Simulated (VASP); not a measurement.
The system is SiO2.

```
Si O
1.0
     4.94968    0.00000    0.00000
     0.00000    4.94968    0.00000
     0.00000    0.00000    6.87597
Si O
4 8
Cartesian
  3.9699 3.9699 3.4380
  3.4546 1.4951 1.7190
  0.9797 0.9797 0.0000
  1.4951 3.4546 5.1570
  1.2953 1.9378 5.6309
  0.5371 3.7701 3.9119
  3.6544 3.0119 2.1929
  4.4126 1.1796 0.4739
  3.7701 0.5371 2.9641
  3.0119 3.6544 4.6830
  1.1796 4.4126 6.4020
  1.9378 1.2953 1.2451
```

* Program: VASP 6.6.1
* Task: relaxation of the atoms
* Functional: r2SCAN
* Potentials or basis: VASP PAW PBE potentials, release 64 (Si, O)
* Cutoff: 520 eV
* k mesh: 6 × 6 × 4
* Occupations: fermi-dirac, width 0.02 eV
* Spin: no spin polarisation

At the start: pressure 3.9 GPa; volume 14.04 Å³/atom.

Task: How do energy, volume and symmetry change on relaxing?

Result: Over 12 steps the energy falls by 3.2 meV/atom at a fixed cell; space group P4_32_12 (No. 96, to 0.1 Å) before and after.

Step by step:
```
step  energy change (eV)  largest force (eV/Å)  pressure (GPa)
   1              0.0000                0.2285            3.87
   2             -0.0168                0.1651            2.87
   3             -0.0273                0.2096            1.20
   4             -0.0252                0.4452            0.49
   5             -0.0305                0.1852            0.88
   6             -0.0351                0.1123            0.70
   7             -0.0380                0.0168            0.42
   8             -0.0380                0.0163            0.39
   9             -0.0380                0.0246            0.37
  10             -0.0380                0.0202            0.38
  11             -0.0381                0.0134            0.37
  12             -0.0381                0.0038            0.35
```

Final structure:
```
CELL_PARAMETERS angstrom
4.94968 0.00000 0.00000
0.00000 4.94968 0.00000
0.00000 0.00000 6.87597
ATOMIC_POSITIONS crystal
Si 0.80589 0.80589 0.50000
Si 0.69411 0.30589 0.25000
Si 0.19411 0.19411 0.00000
Si 0.30589 0.69411 0.75000
O 0.26300 0.38446 0.81595
O 0.11554 0.76300 0.56595
O 0.73700 0.61554 0.31595
O 0.88446 0.23700 0.06595
O 0.76300 0.11554 0.43405
O 0.61554 0.73700 0.68405
O 0.23700 0.88446 0.93405
O 0.38446 0.26300 0.18405
```

Caveat: the PAW data sets were made with another functional, which shifts forces and pressure a little.

The r2SCAN relaxation behind this (12 atoms in its input) took 51 min of wall time on 4 MPI ranks of AMD EPYC 7R43 (Zen 3). Launch command: `mpirun -np 4 vasp_std > vasp.out`. The host was shared with other jobs, which can slow a run.
